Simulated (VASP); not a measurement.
A run of VASP 6.6.1 is set up as follows.

INCAR

```
SYSTEM = Pd
PREC = Accurate
ENCUT = 500
EDIFF = 1E-6
ISMEAR = -1
SIGMA = 0.1
LREAL = .False.
LASPH = .True.
NELM = 120
ALGO = Normal
ISIF = 2
LWAVE = .False.
LCHARG = .True.
GGA = CA
LELF = .True.
LVHAR = .True.
NBANDS = 11
GGA_COMPAT = .False.
```

The input KPOINTS:

```
regular mesh
0
Gamma
  14 14 14
  0 0 0
```

POSCAR

```
Pd
1.0
   -1.5283962675      1.5283962675      1.5283962675
    1.5283962675     -1.5283962675      1.5283962675
    1.5283962675      1.5283962675     -1.5283962675
Pd
1
Direct
    0.0000000000      0.0000000000      0.0000000000
```

Potentials or basis: VASP PAW LDA potentials, release 64 (Pd).

Run with:

```bash
$ cat potpaw_LDA.64/Pd/POTCAR > POTCAR
$ mpirun -np 1 vasp_std > vasp.out
```

(1) Estimate the band gap on the k mesh.

(2) What does it give for the pressure?

Answers

(1) zero (bands 5 and 6 overlap by 1.79 eV).

(2) 0.3 GPa.

Run time: a run of the LDA single point behind this took 8.3 s of wall time on one MPI rank of Intel Xeon 8481C. The host was shared with other jobs, which can slow a run.
